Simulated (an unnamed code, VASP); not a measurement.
# La in VASP and in the unnamed code

Contents of INCAR:

```
PREC = Accurate
ENCUT = 520
EDIFF = 1E-6
ISMEAR = -1
SIGMA = 0.1
LREAL = F
LASPH = T
NELM = 80
ALGO = Normal
ISIF = 2
LWAVE = F
LCHARG = F
NBANDS = 30
```

The input KPOINTS:

```
Automatic mesh
0
Gamma
  6 6 2
```

File POSCAR:

```
La
1.0
    3.5996230182      0.0000000000      0.0000000000
   -1.7998115091      3.1173649778      0.0000000000
    0.0000000000      0.0000000000     11.5524372057
La
4
Direct
    0.0000000000      1.0000000000      0.0000000000
    1.0000000000      1.0000000000      0.5000000000
    0.3333333333      0.6666666667      0.7500000000
    0.6666666667      0.3333333333      0.2500000000
```

Input for the unnamed code:

```yaml
crystal:
  lattice:
    - [3.5996230182, 0.0, 0.0]
    - [-1.7998115091, 3.1173649778, 0.0]
    - [0.0, 0.0, 11.5524372057]
  atoms:
    - { symbol: La, position: [0.0, 1.0, 0.0] }
    - { symbol: La, position: [1.0, 1.0, 0.5] }
    - { symbol: La, position: [0.3333333333, 0.6666666667, 0.75] }
    - { symbol: La, position: [0.6666666667, 0.3333333333, 0.25] }
hamiltonian:
  xc: lda
  pseudopotentials:
    kind: paw
    paw:
      La: "pseudopotentials/La.paw"
basis:
  ecutwfc: 420
  fft_grid_basis: typed
kpoints:
  mp_grid: { grid: [6, 6, 2], shift: [0, 0, 0] }
magnetization:
  spin_polarized: false
scf:
  occupations: { method: fermi_dirac, width: 0.1 }
  lower_state_search: "off"
output:
  stress: true
```

Alike in both runs: task single point; functional LDA; k mesh 6 × 6 × 2; occupations fermi-dirac, width 0.1 eV; no spin polarisation.

```csv
,VASP,unnamed code
version,VASP 6.6.1,unnamed code
potentials or method,"VASP PAW LDA potentials, release 64 (La), cutoff 520 eV","plane waves (420 eV) with PAW, scalar-relativistic"
valence electrons in the cell,44,44
```

|  | VASP | unnamed code | unnamed code less VASP |
| --- | --- | --- | --- |
| pressure (GPa) | -0.1 | 0.0 | +0.10 |
| traceless stress, the component that is largest in VASP (GPa) | -0.22 | -0.21 | +0.007 |

LDA's correlation is that of Perdew and Zunger in VASP and of Perdew and Wang (1992) in the unnamed code.

Spin-orbit coupling is off throughout.

How long it took:

- unnamed code: 1.9 s of wall time on 2 threads of an Arm Neoverse V1, started by `dft run input.yaml --threads 2 --pin off --max-ram 5120MiB --backend cpu --events-out ev --progress --plain --runs-dir out`.

Each time is that of a single run on a shared host, so it is rough. A run may also have computed things that aren't shown. The unnamed code was a development build. These times show the scale of the cost.
